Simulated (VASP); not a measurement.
# As in VASP: single point with PBE+D3(BJ)

Aim: the single point of As with PBE+D3(BJ).

All numbers are computed with VASP 6.6.1; they aren't measurements. Logs are shortened: lines on timing, memory, paths and dates and some standing lists are left out, and cuts for length are marked.

### 1 The cell of the first run

The cell holds a slab with vacuum, 6 atoms: a = 6.183 Å, b = 6.183 Å, c = 19.600 Å, α = 90.00°, β = 90.00°, γ = 120.00°.

### 2 Single point, PBE+D3(BJ)

The input, INCAR:

```
PREC     = Accurate       # precision mode
ENCUT    = 400            # plane-wave cutoff, eV
EDIFF    = 1E-6           # SCF threshold, eV
ISMEAR   = 0              # smearing method
SIGMA    = 0.04           # smearing width, eV
LREAL    = F              # projectors in reciprocal space
LASPH    = T              # aspherical terms in the spheres
NELM     = 120            # most SCF steps
ALGO     = Normal         # electronic algorithm
ISIF     = 2              # what is computed and relaxed
LWAVE    = F              # write WAVECAR
LCHARG   = F              # write CHGCAR
LDIPOL   = T            
IDIPOL   = 3            
DIPOL    = 0.5 0.5 0.587
GGA      = PE             # functional
IVDW     = 12             # dispersion correction
NBANDS   = 24             # bands
GGA_COMPAT= F            
NELMDL   = -8
```

The input, KPOINTS:

```
regular mesh
0
Gamma
  6 6 1
```

The input, POSCAR:

```
As
1.0
    6.1825495551      0.0000000000      0.0000000000
   -3.0912747775      5.3542449749      0.0000000000
    0.0000000000      0.0000000000     19.6000000000
As
6
Direct
    0.6666670000      0.6666670000      0.5510816149
    0.3341374634      0.9979773787      0.5510759095
    1.0029156980      0.3341111949      0.5510783719
    0.3345847563      0.3317980720      0.6224521914
    1.0001187808      0.6662368913      0.6224269171
    0.6690165932      1.0007202832      0.6224318437
```

Potentials or basis: VASP PAW PBE potentials, release 64 (As).

Run with:

```
$ cat potpaw_PBE.64/As/POTCAR > POTCAR
$ mpirun -np 1 vasp_std > vasp.out
```

OUTCAR:

```text
PREC = Accurate
   ENCUT = 400
   EDIFF = 1E-6
   ISMEAR = 0
   LREAL = F
   LASPH = T
   NELM = 120
   ISIF = 2
   GGA = PE
   IVDW = 12
   NELMDL = -8
 IVDW          = 12

 ion  position               nearest neighbor table
   1  0.667  0.667  0.551-   6 2.49   4 2.49   5 2.49
   2  0.334  0.998  0.551-   5 2.49   6 2.49   4 2.49
   3  0.003  0.334  0.551-   4 2.49   5 2.49   6 2.49
   4  0.335  0.332  0.622-   3 2.49   1 2.49   2 2.49
   5  0.000  0.666  0.622-   2 2.49   3 2.49   1 2.49
   6  0.669  0.001  0.622-   1 2.49   2 2.49   3 2.49

  LATTYP: Found a hexagonal cell.
 ALAT       =     6.1825495551
 C/A-ratio  =     3.1702131662

  Lattice vectors:

 A1 = (   6.1825495551,   0.0000000000,   0.0000000000)
 A2 = (  -3.0912747775,   5.3542449749,   0.0000000000)
 A3 = (   0.0000000000,   0.0000000000,  19.6000000000)

Analysis of symmetry for initial positions (statically):
=====================================================================
 Subroutine PRICEL returns:
 Original cell was already a primitive cell.

 Routine SETGRP: Setting up the symmetry group for a
 hexagonal supercell.

 Subroutine GETGRP returns: Found  1 space group operations
 (whereof  1 operations were pure point group operations)
 out of a pool of 24 trial point group operations.

The static configuration has the point symmetry C_1 .

Analysis of symmetry for dynamics (positions and initial velocities):
=====================================================================
 Subroutine PRICEL returns:
 Original cell was already a primitive cell.

 Routine SETGRP: Setting up the symmetry group for a
 hexagonal supercell.

 Subroutine GETGRP returns: Found  1 space group operations
 (whereof  1 operations were pure point group operations)
 out of a pool of 24 trial point group operations.

The dynamic configuration has the point symmetry C_1 .

 Subroutine INISYM returns: Found  1 space group operations
 (whereof  1 operations are pure point group operations),
 and found     1 'primitive' translations

----------------------------------------------------------------------------------------

                                     Primitive cell

  volume of cell :     648.8165

  direct lattice vectors                    reciprocal lattice vectors
     6.182549555  0.000000000  0.000000000     0.161745570  0.093383848  0.000000000
    -3.091274777  5.354244975  0.000000000     0.000000000  0.186767696  0.000000000
     0.000000000  0.000000000 19.600000000     0.000000000  0.000000000  0.051020408

  length of vectors
     6.182549555  6.182549555 19.600000000     0.186767696  0.186767696  0.051020408

  position of ions in fractional coordinates (direct lattice)
     0.666667000  0.666667000  0.551081615
     0.334137463  0.997977379  0.551075909
     0.002915698  0.334111195  0.551078372
     0.334584756  0.331798072  0.622452191
     0.000118781  0.666236891  0.622426917
     0.669016593  0.000720283  0.622431844

  ion indices of the primitive-cell ions
   primitive index   ion index
                 1           1
                 2           2
                 3           3
                 4           4
                 5           5
                 6           6

----------------------------------------------------------------------------------------

 KPOINTS: regular mesh

Automatic generation of k-mesh.
 Grid dimensions read from file:
 generate k-points for:    6    6    1

 Generating k-lattice:

  Cartesian coordinates                     Fractional coordinates (reciprocal lattice)
     0.026957595  0.015563975  0.000000000     0.166666667  0.000000000  0.000000000
     0.000000000  0.031127949  0.000000000     0.000000000  0.166666667  0.000000000
     0.000000000  0.000000000  0.051020408     0.000000000  0.000000000  1.000000000

  Length of vectors
     0.031127949  0.031127949  0.051020408

  Shift w.r.t. Gamma in fractional coordinates (k-lattice)
     0.000000000  0.000000000  0.000000000

 Subroutine IBZKPT returns following result:
 ===========================================

 Found     20 irreducible k-points:

 Following reciprocal coordinates:
            Coordinates               Weight
  0.000000  0.000000  0.000000      1.000000
  0.166667  0.000000  0.000000      2.000000
  0.000000  0.166667  0.000000      2.000000
 -0.166667  0.166667  0.000000      2.000000
  0.333333  0.000000  0.000000      2.000000
  0.000000  0.333333  0.000000      2.000000
[... 12 lines left out ...]
  0.500000 -0.166667  0.000000      2.000000
  0.333333  0.333333  0.000000      2.000000
   k-points           NKPTS =     20   k-points in BZ     NKDIM =     20   number of bands    NBANDS=     24
   number of dos      NEDOS =    301   number of ions     NIONS =      6
   total plane-waves  NPLWV = 204800
   dimension x,y,z NGX =    40 NGY =   40 NGZ =  128
   dimension x,y,z NGXF=    80 NGYF=   80 NGZF=  256
   ions per type =               6
   NGX,Y,Z   is equivalent  to a cutoff of  10.76, 10.76, 10.86 a.u.
   NGXF,Y,Z  is equivalent  to a cutoff of  21.51, 21.51, 21.71 a.u.
 SYSTEM =  unknown system
   PREC   = accura    normal or accurate (medium, high low for compatibility)
   ISTART =      0    job   : 0-new  1-cont  2-samecut
   ICHARG =      2    charge: 1-file 2-atom 10-const
   ISPIN  =      1    spin polarized calculation?
   LNONCOLLINEAR =      F non collinear calculations
   LSORBIT =      F    spin-orbit coupling
   LASPH  =      T    aspherical Exc in radial PAW
   ENCUT  =  400.0 eV  29.40 Ry    5.42 a.u.  10.08 10.08 31.96*2*pi/ulx,y,z
   NELM   =    120;   NELMIN=  2; NELMDL= -8     # of ELM steps
   EDIFF  = 0.1E-05   stopping-criterion for ELM
   LREAL  =      F    real-space projection
   EDIFFG = 0.1E-04   stopping-criterion for IOM
   NSW    =      0    number of steps for IOM
   IBRION =     -1    ionic relax: 0-MD 1-quasi-New 2-CG
   NFREE  =      0    steps in history (QN), initial steepest desc. (CG)
   ISIF   =      2    stress and relaxation
   ISYM   =      2    0-nonsym 1-usesym 2-fastsym
   POTIM  = 0.5000    time-step for ionic-motion
   TEBEG  =    0.0;   TEEND  =   0.0 temperature during run
   PSTRESS=    0.0 pullay stress
   NELECT =      30.0000    total number of electrons
   NUPDOWN=      -1.0000    fix difference up-down
   EMIN   =  10.00;   EMAX   =-10.00  energy-range for DOS
   EFERMI =   0.00;   METHOD = LEGACY
   ISMEAR =     0;   SIGMA  =   0.04  broadening in eV -4-tet -1-fermi 0-gaus
   EFERMI_NEDOS =   21; number of points for ismear=-14 and -15
   IALGO  =     38    algorithm
   IMIX   =      4    mixing-type and parameters
     AMIX     =   0.40;   BMIX     =  1.00
     AMIX_MAG =   1.60;   BMIX_MAG =  1.00
  volume/ion in A,a.u.               =     108.14       729.74
  Fermi-wavevector in a.u.,A,eV,Ry     =   0.587590  1.110385  4.697579  0.345262
  Thomas-Fermi vector in A             =   1.634524
   LORBIT       =      0    0 simple, 1 ext, 2 COOP (PROOUT), +10 PAW based schemes
   GGA     = PE    functional components
   LHFCALC =     F    Hartree Fock is set to
   AEXX    =    0.0000 exact exchange contribution
   IVDW    =    12    specifies the selected vdW correction
   LEPSILON=     F    determine dielectric tensor
   LRPA    =     F    only Hartree local field effects (RPA)
 non-spin polarized calculation
 Gauss-broadening in eV      SIGMA  =   0.04
  energy-cutoff  :      400.00
  volume of cell :      648.82
 maximum number of plane-waves:     11841
   NGX = 21   NGY = 21   NGZ = 63

 dipolmoment           0.000000      0.000000     -0.000002 electrons x Angstroem

 number of electron      30.0000000 magnetization

 dipolmoment           0.000000      0.000000      0.000002 electrons x Angstroem

 Free energy of the ion-electron system (eV)
  ---------------------------------------------------
  ext. energy  EPLUGINS =         0.00000000
  ---------------------------------------------------
  free energy    TOTEN  =       -27.98274493 eV

  energy without entropy =      -27.98274493  energy(sigma->0) =      -27.98274493

 E-fermi :  -3.0976     XC(G=0):  -2.6794

 val. band max:       -3.3239441756   @ k =   0.0000   0.0000   0.0000
 cond. band min:      -1.7878624986   @ k =   0.3333   0.3333   0.0000
 fundamental gap:      1.5360816770
 Fermi energy:        -3.0975882068

 k-point     1 :       0.0000    0.0000    0.0000
  band No.  band energies     occupation
      1     -17.0173      2.00000
      2     -13.3738      2.00000
      3     -13.3737      2.00000
      4     -13.3571      2.00000
      5     -13.3570      2.00000
      6     -10.6161      2.00000
[... 16 lines left out ...]
     23       1.2112      0.00000
     24       1.2119      0.00000

 k-point     2 :       0.1667    0.0000    0.0000
  band No.  band energies     occupation
      1     -16.8911      2.00000
      2     -14.2089      2.00000
      3     -13.9897      2.00000
      4     -12.8087      2.00000
      5     -12.5460      2.00000
      6     -10.5918      2.00000
[... 16 lines left out ...]
     23       0.9670      0.00000
     24       1.5510      0.00000

 k-point     3 :       0.0000    0.1667    0.0000
  band No.  band energies     occupation
      1     -16.8911      2.00000
      2     -14.2089      2.00000
      3     -13.9897      2.00000
      4     -12.8087      2.00000
      5     -12.5460      2.00000
      6     -10.5918      2.00000
[... 16 lines left out ...]
     23       0.9671      0.00000
     24       1.5510      0.00000
[... 406 lines left out ...]
 k-point    19 :       0.5000   -0.1667    0.0000
  band No.  band energies     occupation
      1     -16.1521      2.00000
      2     -15.4549      2.00000
      3     -14.8673      2.00000
      4     -12.0916      2.00000
      5     -11.3599      2.00000
      6     -10.7636      2.00000
[... 16 lines left out ...]
     23       1.0637      0.00000
     24       1.1716      0.00000

 k-point    20 :       0.3333    0.3333    0.0000
  band No.  band energies     occupation
      1     -15.5776      2.00000
      2     -15.5757      2.00000
      3     -15.5670      2.00000
      4     -11.2982      2.00000
      5     -11.2922      2.00000
      6     -11.2912      2.00000
[... 16 lines left out ...]
     23       1.2163      0.00000
     24       1.2167      0.00000

------------------------ aborting loop because EDIFF is reached ----------------------------------------

 vacuum level on the upper side and lower side of the slab       (xc-potential included)        -0.070        -0.071

 Edisp (eV)   -1.27340

 E8    (eV) :    -0.5773

  FORCE on cell =-STRESS in cart. coord.  units (eV):
  Direction    XX          YY          ZZ          XY          YZ          ZX
  --------------------------------------------------------------------------------------
  -------------------------------------------------------------------------------------
  Total       0.26045     0.26052     0.35321    -0.00002     0.00001     0.00003
  in kB       0.64314     0.64332     0.87220    -0.00006     0.00002     0.00007
  external pressure =        0.72 kB  Pullay stress =        0.00 kB

 VOLUME and BASIS-vectors are now :
 -----------------------------------------------------------------------------
  energy-cutoff  :      400.00
  volume of cell :      648.82
      direct lattice vectors                 reciprocal lattice vectors
     6.182549555  0.000000000  0.000000000     0.161745570  0.093383848  0.000000000
    -3.091274777  5.354244975  0.000000000     0.000000000  0.186767696  0.000000000
     0.000000000  0.000000000 19.600000000     0.000000000  0.000000000  0.051020408

 POSITION                                       TOTAL-FORCE (eV/Angst)
 -----------------------------------------------------------------------------------
      2.06085      3.56950     10.80120         0.044023     -0.020561     -0.090869
     -1.01920      5.34342     10.80109        -0.003863      0.048056     -0.090682
     -1.01480      1.78891     10.80114        -0.040174     -0.027476     -0.090886
      1.04291      1.77653     12.20006         0.000473      0.021314      0.090355
     -2.05879      3.56720     12.19957         0.018061     -0.011034      0.091074
      4.13400      0.00386     12.19966        -0.018520     -0.010300      0.091008
 -----------------------------------------------------------------------------------
    total drift:                                0.000089     -0.000004     -0.000434

  FREE ENERGIE OF THE ION-ELECTRON SYSTEM (eV)
  ---------------------------------------------------
  free  energy   TOTEN  =       -29.2561405565 eV

  energy  without entropy=      -29.2561405565  energy(sigma->0) =      -29.25614056

 vacuum level on the upper side and lower side of the slab         1.908         1.907
```

It took 5 min on 1 thread of AMD EPYC 7R43 (Zen 3), shared host; peak memory 0.52 GiB.

What came out:

* Free energy: -29.2561 eV
* Largest force: 0.103 eV/Å
* Band gap on the k mesh: 1.54 eV
* Dispersion energy per atom: -0.212 eV

Forces on the atoms (eV/Å):
```
As   0.044 -0.021 -0.091
As  -0.004  0.048 -0.091
As  -0.040 -0.027 -0.091
As   0.000  0.021  0.090
As   0.018 -0.011  0.091
As  -0.019 -0.010  0.091
```
